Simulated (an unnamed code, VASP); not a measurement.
ZrS in VASP and in the unnamed code

```xyz
2
Lattice="0.0000 2.6250 2.6250 2.6250 0.0000 2.6250 2.6250 2.6250 0.0000" Properties=species:S:1:pos:R:3 pbc="T T T"
Zr    0.0000    0.0000    0.2500
S     2.6250    2.6250    2.6250
```

Change from the starting cell: all Zr atoms moved -0.250 Å, as atom 1 towards its neighbour atom 2 (S) at 2.625 Å.

Alike in both runs: task single point; functional r2SCAN; k mesh 16 × 16 × 16; occupations gaussian, width 0.15 eV; no spin polarisation.

```csv
,VASP,unnamed code
version,VASP 6.6.1,unnamed code
potentials or method,"VASP PAW PBE potentials, release 64 (Zr_sv, S)","scalar-relativistic, plane waves, PAW"
plane-wave cutoff (eV),550,500
valence electrons in the cell,18,18
```

```tsv
	VASP	unnamed code	unnamed code less VASP
gap on the k mesh at the Fermi level (eV)	none	none	-
pressure (GPa)	1.8	1.8	-0.01
traceless stress, the component that is largest in VASP (GPa)	9.63	9.58	-0.055
rms of the force components (eV/Å)	1.029	1.025	-0.0038
```

VASP's potentials were made for PBE, not for r2SCAN. Atom by atom the forces differ by 0.004 eV/Å (rms over components). A gap of «none» marks a metal or a gap that the smearing closes.

Time and hardware:

- unnamed code: 111 s of wall time on 1 thread of an Intel Xeon at 2.5 GHz (Skylake/Cascade Lake), started by `dft run input.yaml --threads 1 --pin off --max-ram 2560MiB --backend cpu --events-out ev --progress --plain --runs-dir out`.

Each time is that of a single run on a host shared with other jobs, which can slow it. A time includes anything else that the run computed. The unnamed code was a development build.
